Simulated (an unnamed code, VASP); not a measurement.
**One calculation of SrO, two programs**

```
Sr O
1.0
     0.00000    2.57989    2.57989
     2.60260    0.00000    2.57989
     2.60260    2.57989    0.00000
Sr O
1 1
Direct
  0.00000 0.00000 0.00000
  0.50000 0.50000 0.50000
```

Change from the starting cell: uniaxial_x strain +0.9%.

Alike in both runs: task single point; functional r2SCAN; k mesh 8 × 8 × 8; no spin polarisation.

|  | VASP | unnamed code |
| --- | --- | --- |
| version | VASP 6.6.1 | unnamed code |
| potentials or method | VASP PAW PBE potentials, release 64 (Sr_sv, O) | plane waves, PAW |
| plane-wave cutoff (eV) | 520 | 500 |
| occupations | gaussian, width 0.01 eV | fixed |
| valence electrons in the cell | 16 | 16 |

The unnamed code gave:

```
gap on the k mesh at the Fermi level (eV)                     : 3.78
pressure (GPa)                                                : -0.8
traceless stress, the component that is largest in VASP (GPa) : -0.74
```

**Question.** Which values does VASP return?

**Answer.** gap on the k mesh at the Fermi level (eV): 3.73; pressure (GPa): -0.3; traceless stress, the component that is largest in VASP (GPa): -0.77.

VASP's potentials were made for PBE, not for r2SCAN.
